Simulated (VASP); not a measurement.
Set up this calculation in VASP 6.6.1, as the native input.

```yaml
Task: single point
Functional: PBE
Potentials_or_basis: VASP PAW PBE potentials, release 64 (Ti_sv, S)
Cutoff: 500 eV
k_mesh: 12 × 12 × 6
Occupations: gaussian, width 0.05 eV
Spin: non-collinear spin, zero start, spin-orbit coupling
Starting_moments: "[[0.0, 0.0, 0.0], [0.0, 0.0, 0.0], [0.0, 0.0, 0.0]] μB"
Dipole_correction: no
Further_INCAR_settings: ALGO = Normal; EDIFF = 1e-06; NBANDS = 37
```

The structure of TiS2 lies in POSCAR:

```
TiS2
1.0
    3.4129687387      0.0000000000      0.0000000000
   -1.7064843693      3.0148319827      0.0000000000
    0.0000000000      0.0000000000      6.4679174893
Ti S
1 2
Direct
    0.0000000000      0.0000000000      0.0000000000
    0.3333333333      0.6666666667      0.2196364634
    0.6666666667      0.3333333333      0.7803635366
```

One way to write it, as run:

INCAR

```
SYSTEM = TiS2
PREC = Accurate
ENCUT = 500
EDIFF = 1E-6
ISMEAR = 0
SIGMA = 0.05
LREAL = .FALSE.
LASPH = .TRUE.
NELM = 200
ALGO = Normal
ISIF = 2
LWAVE = .FALSE.
LCHARG = .FALSE.
MAGMOM = 0 0 0 0 0 0 0 0 0
LORBIT = 11
LSORBIT = .TRUE.
GGA_COMPAT = .FALSE.
LORBMOM = .TRUE.
LMAXMIX = 4
GGA = PE
NBANDS = 37
KPAR = 4
```

KPOINTS

```
Automatic mesh
0
G
  12 12 6
  0 0 0
```

Potentials or basis: VASP PAW PBE potentials, release 64 (Ti_sv, S).

Launch:

```bash
$ cat potpaw_PBE.64/Ti_sv/POTCAR potpaw_PBE.64/S/POTCAR > POTCAR
$ mpirun -np 4 vasp_ncl > vasp.out
```

It gave:

```
Pressure                                              : -1.7 GPa
Largest force                                         : 0.171 eV/Å
Net moment                                            : 0.00 μB per cell
Valence electrons inside the program's atomic spheres : Ti 10.13; S 3.72
```

Caveat: this functional lacks dispersion, which binds layers or chains, so the pressure and a relaxed spacing across them are unreliable.

Run time: 11 min on 4 MPI ranks on Oxide Virtual Turin-like Processor, on a shared host, peak memory 0.88 GiB a rank.
